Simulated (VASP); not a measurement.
# ZnCu: electric field gradients with PBE

Crystal: ZnCu.

```
Zn Cu
1.0
     3.00276    0.00000    0.00000
     0.00000    3.00276    0.00000
     0.00000    0.00000    3.00276
Zn Cu
1 1
Direct
  0.50000 0.50000 0.50000
  0.00000 0.00000 0.00000
```

```yaml
Program: VASP 6.6.1
Task: electric field gradients
Functional: PBE
Potentials_or_basis: VASP PAW PBE potentials, release 64 (Zn, Cu)
Cutoff: 520 eV
k_mesh: 14 × 14 × 14
Occupations: fermi-dirac, width 0.08 eV
Spin: no spin polarisation
Dipole_correction: no
Further_INCAR_settings: ALGO = Normal; EDIFF = 1e-08; NBANDS = 18
```

* Pressure: -3.6 GPa
* Band gap on the k mesh: zero (an odd number of electrons rules out a gap without spin polarisation)
* Largest electric field gradient by atom: under 0.05 V/Å² on every atom

Levels at points of the mesh, in eV from the Fermi level:
```csv
k point,band 10,band 11,band 12,band 13,band 14,band 15
"(0.00, 0.00, 0.00)",-2.65,-2.65,6.02,6.02,6.02,10.89
"(0.50, 0.00, 0.00)",-3.14,-2.71,-1.97,11.20,11.20,11.85
"(0.50, 0.50, 0.00)",-2.42,-1.72,-1.72,1.50,1.88,13.31
"(0.50, 0.50, 0.50)",-2.41,3.43,4.20,4.20,4.20,4.32
```

Run time: 36 s on 1 thread of AMD EPYC 7R13 Processor (Zen 3), on a shared host, peak memory 0.15 GiB.

Caveat: the cell stands under tension.
